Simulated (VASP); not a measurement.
# K3Pt (Fm-3m) in VASP: single point with r2SCAN+D4

Aim: the single point of K3Pt with r2SCAN+D4.

Everything below comes from runs of VASP 6.6.1. Logs are shortened: lines on timing, memory, paths and dates and some standing lists are left out, and cuts for length are marked.

## (1) The cell of the first run

Symmetry: Fm-3m, No. 225, cubic system. Conventional cell: a = 8.012 Å, b = 8.012 Å, c = 8.012 Å, α = 90.00°, β = 90.00°, γ = 90.00°. Pt (site symmetry m-3m) has 14 K at 3.47 to 4.01 Å within 4.6 Å. Within 4.6 Å of K (site symmetry m-3m) lie 8 K at 3.47 Å and 6 Pt at 4.01 Å. Within 4.6 Å of K (site symmetry -43m) lie 4 Pt at 3.47 Å and 10 K at 3.47 to 4.01 Å.

## (2) Single point, r2SCAN+D4

File POSCAR:

```
K3Pt
1.0
    0.0000000000      4.0060622458      4.0060622458
    4.0060622458      0.0000000000      4.0060622458
    4.0060622458      4.0060622458      0.0000000000
Pt K
1 3
Direct
    0.0000000000      0.0000000000      0.0000000000
    0.5000000000      0.5000000000      0.5000000000
    0.2500000000      0.2500000000      0.2500000000
    0.7500000000      0.7500000000      0.7500000000
```

File INCAR.step1:

```
PREC = Accurate
ENCUT = 550
ISMEAR = 1
SIGMA = 0.1
LREAL = F
LASPH = T
NELM = 120
NBANDS = 26
GGA = PE
ALGO = Normal
EDIFF = 1E-5
LWAVE = T
LCHARG = F
GGA_COMPAT = F
```

File INCAR.step2:

```
PREC = Accurate
ENCUT = 550
EDIFF = 1E-6
ISMEAR = 1
SIGMA = 0.1
LREAL = F
LASPH = T
NELM = 120
ALGO = Normal
ISIF = 2
LWAVE = F
LCHARG = F
METAGGA = R2SCAN
LMIXTAU = T
IVDW = 13
VDW_S6 = 1.0
VDW_S8 = 0.6018749
VDW_A1 = 0.51559235
VDW_A2 = 5.77342911
NBANDS = 26
ISTART = 1
GGA_COMPAT = F
```

File KPOINTS:

```
Automatic mesh
0
Gamma
  5 5 5
```

Potentials or basis: VASP PAW PBE potentials, release 64 (Pt, K_sv).

Run with:

```console
> cat potpaw_PBE.64/Pt/POTCAR potpaw_PBE.64/K_sv/POTCAR > POTCAR
> cp INCAR.step1 INCAR
> mpirun -np 1 vasp_std > vasp.out
> cp INCAR.step2 INCAR
> mpirun -np 1 vasp_std > vasp.out
```

OUTCAR:

```text
PREC = Accurate
   ENCUT = 550
   EDIFF = 1E-6
   ISMEAR = 1
   LREAL = F
   LASPH = T
   NELM = 120
   ISIF = 2
   METAGGA = R2SCAN
   IVDW = 13
   ISTART = 1

 ion  position               nearest neighbor table
   1  0.000  0.000  0.000-   3 3.47   4 3.47   4 3.47   4 3.47   4 3.47   3 3.47   3 3.47   3 3.47

   2  0.500  0.500  0.500-   3 3.47   4 3.47   3 3.47   3 3.47   3 3.47   4 3.47   4 3.47   4 3.47

   3  0.250  0.250  0.250-   1 3.47   2 3.47   1 3.47   1 3.47   1 3.47   2 3.47   2 3.47   2 3.47

   4  0.750  0.750  0.750-   1 3.47   2 3.47   2 3.47   2 3.47   2 3.47   1 3.47   1 3.47   1 3.47

  LATTYP: Found a face centered cubic cell.
 ALAT       =     8.0121244916

  Lattice vectors:

 A1 = (   0.0000000000,   4.0060622458,   4.0060622458)
 A2 = (   4.0060622458,   0.0000000000,   4.0060622458)
 A3 = (   4.0060622458,   4.0060622458,   0.0000000000)

Analysis of symmetry for initial positions (statically):
=====================================================================
 Subroutine PRICEL returns:
 Original cell was already a primitive cell.

 Routine SETGRP: Setting up the symmetry group for a
 face centered cubic supercell.

 Subroutine GETGRP returns: Found 48 space group operations
 (whereof 48 operations were pure point group operations)
 out of a pool of 48 trial point group operations.

The static configuration has the point symmetry O_h .

Analysis of symmetry for dynamics (positions and initial velocities):
=====================================================================
 Subroutine PRICEL returns:
 Original cell was already a primitive cell.

 Routine SETGRP: Setting up the symmetry group for a
 face centered cubic supercell.

 Subroutine GETGRP returns: Found 48 space group operations
 (whereof 48 operations were pure point group operations)
 out of a pool of 48 trial point group operations.

The dynamic configuration has the point symmetry O_h .

 Subroutine INISYM returns: Found 48 space group operations
 (whereof 48 operations are pure point group operations),
 and found     1 'primitive' translations

----------------------------------------------------------------------------------------

                                     Primitive cell

  volume of cell :     128.5829

  direct lattice vectors                    reciprocal lattice vectors
     0.000000000  4.006062246  4.006062246    -0.124810842  0.124810842  0.124810842
     4.006062246  0.000000000  4.006062246     0.124810842 -0.124810842  0.124810842
     4.006062246  4.006062246  0.000000000     0.124810842  0.124810842 -0.124810842

  length of vectors
     5.665427560  5.665427560  5.665427560     0.216178719  0.216178719  0.216178719

  position of ions in fractional coordinates (direct lattice)
     0.000000000  0.000000000  0.000000000
     0.500000000  0.500000000  0.500000000
     0.250000000  0.250000000  0.250000000
     0.750000000  0.750000000  0.750000000

  ion indices of the primitive-cell ions
   primitive index   ion index
                 1           1
                 2           2
                 3           3
                 4           4

----------------------------------------------------------------------------------------

 KPOINTS: Automatic mesh

Automatic generation of k-mesh.
 Grid dimensions read from file:
 generate k-points for:    5    5    5

 Generating k-lattice:

  Cartesian coordinates                     Fractional coordinates (reciprocal lattice)
    -0.024962168  0.024962168  0.024962168     0.200000000  0.000000000  0.000000000
     0.024962168 -0.024962168  0.024962168     0.000000000  0.200000000  0.000000000
     0.024962168  0.024962168 -0.024962168     0.000000000  0.000000000  0.200000000

  Length of vectors
     0.043235744  0.043235744  0.043235744

  Shift w.r.t. Gamma in fractional coordinates (k-lattice)
     0.000000000  0.000000000  0.000000000

 Subroutine IBZKPT returns following result:
 ===========================================

 Found     10 irreducible k-points:

 Following reciprocal coordinates:
            Coordinates               Weight
  0.000000  0.000000  0.000000      1.000000
  0.200000  0.000000  0.000000      8.000000
  0.400000  0.000000  0.000000      8.000000
  0.200000  0.200000  0.000000      6.000000
  0.400000  0.200000  0.000000     24.000000
 -0.400000  0.200000  0.000000     24.000000
 -0.200000  0.200000  0.000000     12.000000
  0.400000  0.400000  0.000000      6.000000
 -0.400000  0.400000  0.000000     12.000000
 -0.400000  0.400000  0.200000     24.000000
   k-points           NKPTS =     10   k-points in BZ     NKDIM =     10   number of bands    NBANDS=     26
   number of dos      NEDOS =    301   number of ions     NIONS =      4
   total plane-waves  NPLWV = 110592
   dimension x,y,z NGX =    48 NGY =   48 NGZ =   48
   dimension x,y,z NGXF=    96 NGYF=   96 NGZF=   96
   ions per type =               1   3
   NGX,Y,Z   is equivalent  to a cutoff of  14.09, 14.09, 14.09 a.u.
   NGXF,Y,Z  is equivalent  to a cutoff of  28.17, 28.17, 28.17 a.u.
 SYSTEM =  unknown system
   PREC   = accura    normal or accurate (medium, high low for compatibility)
   ISTART =      1    job   : 0-new  1-cont  2-samecut
   ICHARG =      0    charge: 1-file 2-atom 10-const
   ISPIN  =      1    spin polarized calculation?
   LNONCOLLINEAR =      F non collinear calculations
   LSORBIT =      F    spin-orbit coupling
   LASPH  =      T    aspherical Exc in radial PAW
   ENCUT  =  550.0 eV  40.42 Ry    6.36 a.u.  10.83 10.83 10.83*2*pi/ulx,y,z
   NELM   =    120;   NELMIN=  2; NELMDL=  0     # of ELM steps
   EDIFF  = 0.1E-05   stopping-criterion for ELM
   LREAL  =      F    real-space projection
   EDIFFG = 0.1E-04   stopping-criterion for IOM
   NSW    =      0    number of steps for IOM
   IBRION =     -1    ionic relax: 0-MD 1-quasi-New 2-CG
   NFREE  =      0    steps in history (QN), initial steepest desc. (CG)
   ISIF   =      2    stress and relaxation
   ISYM   =      2    0-nonsym 1-usesym 2-fastsym
   POTIM  = 0.5000    time-step for ionic-motion
   TEBEG  =    0.0;   TEEND  =   0.0 temperature during run
   PSTRESS=    0.0 pullay stress
   NELECT =      37.0000    total number of electrons
   NUPDOWN=      -1.0000    fix difference up-down
   EMIN   =  10.00;   EMAX   =-10.00  energy-range for DOS
   EFERMI =   0.00;   METHOD = LEGACY
   ISMEAR =     1;   SIGMA  =   0.10  broadening in eV -4-tet -1-fermi 0-gaus
   EFERMI_NEDOS =   21; number of points for ismear=-14 and -15
   IALGO  =     38    algorithm
   IMIX   =      4    mixing-type and parameters
     AMIX     =   0.40;   BMIX     =  1.00
     AMIX_MAG =   1.60;   BMIX_MAG =  1.00
  volume/ion in A,a.u.               =      32.15       216.93
  Fermi-wavevector in a.u.,A,eV,Ry     =   1.080806  2.042427 15.893529  1.168141
  Thomas-Fermi vector in A             =   2.216806
   LORBIT       =      0    0 simple, 1 ext, 2 COOP (PROOUT), +10 PAW based schemes
   METAGGA = R2SCAN    functional components
   LHFCALC =     F    Hartree Fock is set to
   AEXX    =    0.0000 exact exchange contribution
   IVDW    =    13    specifies the selected vdW correction
   LEPSILON=     F    determine dielectric tensor
   LRPA    =     F    only Hartree local field effects (RPA)
 non-spin polarized calculation
 Methfessel and Paxton  Order N= 1 SIGMA  =   0.10
  energy-cutoff  :      550.00
  volume of cell :      128.58
 maximum number of plane-waves:      3781
 NGX is ok and might be reduce to    48

 number of electron      36.9999999 magnetization

 Free energy of the ion-electron system (eV)
  ---------------------------------------------------
  ext. energy  EPLUGINS =         0.00000000
  ---------------------------------------------------
  free energy    TOTEN  =       -69.03793853 eV

  energy without entropy =      -69.03724089  energy(sigma->0) =      -69.03770598

 E-fermi :   2.4722     XC(G=0):  -8.6291

 val. band max:        2.4179862653   @ k =   0.4000   0.2000   0.0000
 cond. band min:       2.4939244977   @ k =  -0.4000   0.4000   0.0000
 fundamental gap:      0.0759382325
 Fermi energy:         2.4722277215

 k-point     1 :       0.0000    0.0000    0.0000
  band No.  band energies     occupation
      1     -31.5756      2.00000
      2     -30.5767      2.00000
      3     -30.5502      2.00000
      4     -14.3408      2.00000
      5     -14.3408      2.00000
      6     -14.3408      2.00000
[... 18 lines left out ...]
     25       6.3784      0.00000
     26       6.4316      0.00000

 k-point     2 :       0.2000    0.0000    0.0000
  band No.  band energies     occupation
      1     -31.5742      2.00000
      2     -30.5752      2.00000
      3     -30.5533      2.00000
      4     -14.3480      2.00000
      5     -14.3480      2.00000
      6     -14.3455      2.00000
[... 18 lines left out ...]
     25       6.3265      0.00000
     26       6.3265      0.00000

 k-point     3 :       0.4000    0.0000    0.0000
  band No.  band energies     occupation
      1     -31.5719      2.00000
      2     -30.5698      2.00000
      3     -30.5610      2.00000
      4     -14.3593      2.00000
      5     -14.3593      2.00000
      6     -14.3500      2.00000
[... 18 lines left out ...]
     25       6.5406      0.00000
     26       6.5406      0.00000

 k-point     4 :       0.2000    0.2000    0.0000
  band No.  band energies     occupation
      1     -31.5737      2.00000
      2     -30.5750      2.00000
      3     -30.5539      2.00000
      4     -14.3574      2.00000
      5     -14.3574      2.00000
      6     -14.3334      2.00000
[... 18 lines left out ...]
     25       6.4431      0.00000
     26       6.4431      0.00000
[... 90 lines left out ...]
      1     -31.5707      2.00000
      2     -30.5723      2.00000
      3     -30.5598      2.00000
      4     -14.3834      2.00000
      5     -14.3834      2.00000
      6     -14.3183      2.00000
[... 18 lines left out ...]
     25       6.6587      0.00000
     26       6.6587      0.00000

 k-point     9 :      -0.4000    0.4000    0.0000
  band No.  band energies     occupation
      1     -31.5702      2.00000
      2     -30.5697      2.00000
      3     -30.5629      2.00000
      4     -14.3823      2.00000
      5     -14.3808      2.00000
      6     -14.3272      2.00000
[... 18 lines left out ...]
     25       6.7448      0.00000
     26       7.1994      0.00000

 k-point    10 :      -0.4000    0.4000    0.2000
  band No.  band energies     occupation
      1     -31.5705      2.00000
      2     -30.5687      2.00000
      3     -30.5636      2.00000
      4     -14.3845      2.00000
      5     -14.3609      2.00000
      6     -14.3415      2.00000
[... 18 lines left out ...]
     25       6.6803      0.00000
     26       6.9890      0.00000

------------------------ aborting loop because EDIFF is reached ----------------------------------------

  DFT-D4 for vdW energy calculation

  Edisp (eV):   -0.16146

  FORCE on cell =-STRESS in cart. coord.  units (eV):
  Direction    XX          YY          ZZ          XY          YZ          ZX
  --------------------------------------------------------------------------------------
  -------------------------------------------------------------------------------------
  Total      -0.00333    -0.00333    -0.00333    -0.00000    -0.00000     0.00000
  in kB      -0.04150    -0.04150    -0.04150    -0.00000    -0.00000     0.00000
  external pressure =       -0.04 kB  Pullay stress =        0.00 kB

 VOLUME and BASIS-vectors are now :
 -----------------------------------------------------------------------------
  energy-cutoff  :      550.00
  volume of cell :      128.58
      direct lattice vectors                 reciprocal lattice vectors
     0.000000000  4.006062246  4.006062246    -0.124810842  0.124810842  0.124810842
     4.006062246  0.000000000  4.006062246     0.124810842 -0.124810842  0.124810842
     4.006062246  4.006062246  0.000000000     0.124810842  0.124810842 -0.124810842

 POSITION                                       TOTAL-FORCE (eV/Angst)
 -----------------------------------------------------------------------------------
      0.00000      0.00000      0.00000         0.000000      0.000000      0.000000
      4.00606      4.00606      4.00606         0.000000      0.000000      0.000000
      2.00303      2.00303      2.00303        -0.000000     -0.000000      0.000000
      6.00909      6.00909      6.00909        -0.000000     -0.000000     -0.000000
 -----------------------------------------------------------------------------------
    total drift:                               -0.000000     -0.000000     -0.000000

  FREE ENERGIE OF THE ION-ELECTRON SYSTEM (eV)
  ---------------------------------------------------
  free  energy   TOTEN  =       -69.1993968243 eV

  energy  without entropy=      -69.1986991849  energy(sigma->0) =      -69.19916428
```

Run time: 5.5 min. Hardware: 1 thread of Intel Xeon 8481C, shared host; peak memory 0.36 GiB.

What came out:

```yaml
Free_energy: -69.1994 eV
Pressure: 0.0 GPa
Band_gap_on_the_k_mesh: zero (an odd number of electrons rules out a gap without spin polarisation)
Dispersion_energy_per_atom: -0.040 eV
```

Caveat: the PAW data sets were made with another functional, which shifts forces and pressure a little; spin-orbit coupling is left out, which moves the levels of the heavy elements.

The gap in the log of VASP goes by the Fermi energy; the results here count the filled bands.